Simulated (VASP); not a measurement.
Crystal: TeAu2S3.

```
Te S Au
1.0
     4.11555    0.00000    0.00000
    -2.05777    3.56417    0.00000
     0.00000    0.00000   10.15249
Te S Au
1 3 2
Direct
  0.00000 0.00000 0.00000
  0.33333 0.66667 0.16576
  0.66667 0.33333 0.83424
  0.00000 0.00000 0.50000
  0.33333 0.66667 0.66867
  0.66667 0.33333 0.33133
```

The cell was generated, and may not be a known phase.

```yaml
Program: VASP 6.6.1
Task: relaxation of cell and atoms
Functional: PBE
Potentials_or_basis: VASP PAW PBE potentials, release 64 (Te, S, Au)
Cutoff: 500 eV
k_mesh: 3 × 3 × 2
Occupations: gaussian, width 0.15 eV
Spin: no spin polarisation
```

At the start: pressure -10.2 GPa; volume 24.82 Å³/atom.

Problem. Where does the relaxation end?

Solution. Over 8 steps the energy falls by 218.3 meV/atom and the volume is 19.85 Å³/atom (-20.0 %); space group P-3m1 (No. 164, to 0.1 Å) before and after.

The path:
| step | energy change (eV) | largest force (eV/Å) | pressure (GPa) | volume (Å³) |
| --- | --- | --- | --- | --- |
| 1 | 0.0000 | 0.2989 | -10.23 | 148.92 |
| 2 | -1.0699 | 0.8363 | 3.15 | 117.31 |
| 3 | -1.1040 | 0.7155 | 0.23 | 121.12 |
| 4 | -1.1792 | 0.5675 | 0.30 | 120.46 |
| 5 | -1.2991 | 0.1639 | 0.88 | 118.29 |
| 6 | -1.3045 | 0.0616 | 1.14 | 117.62 |
| 7 | -1.2950 | 0.0529 | -1.82 | 121.62 |
| 8 | -1.3100 | 0.0582 | -0.03 | 119.11 |

Final structure:
```
CELL_PARAMETERS angstrom
3.97386 0.00000 0.00000
-1.98693 3.44146 0.00000
0.00000 0.00000 8.70933
ATOMIC_POSITIONS crystal
Te 0.00000 0.00000 0.00000
S 0.33333 0.66667 0.18419
S 0.66667 0.33333 0.81581
S 0.00000 0.00000 0.50000
Au 0.33333 0.66667 0.66299
Au 0.66667 0.33333 0.33701
```

Caveat: the k points lie up to 0.61 Å⁻¹ apart in the final cell, too coarse for converged energies and pressures of a metal; the volume moved by over 15 % at a fixed basis, so the end points are rough; the relaxation stopped at a loose force limit of 0.08 eV/Å, so its end isn't a converged minimum.

The PBE cell relaxation behind this (6 atoms in its input) took 4.7 min of wall time on one MPI rank of Intel Xeon 8481C. The command was `mpirun -np 1 vasp_std > vasp.out`. The host was shared with other jobs, which can slow a run.
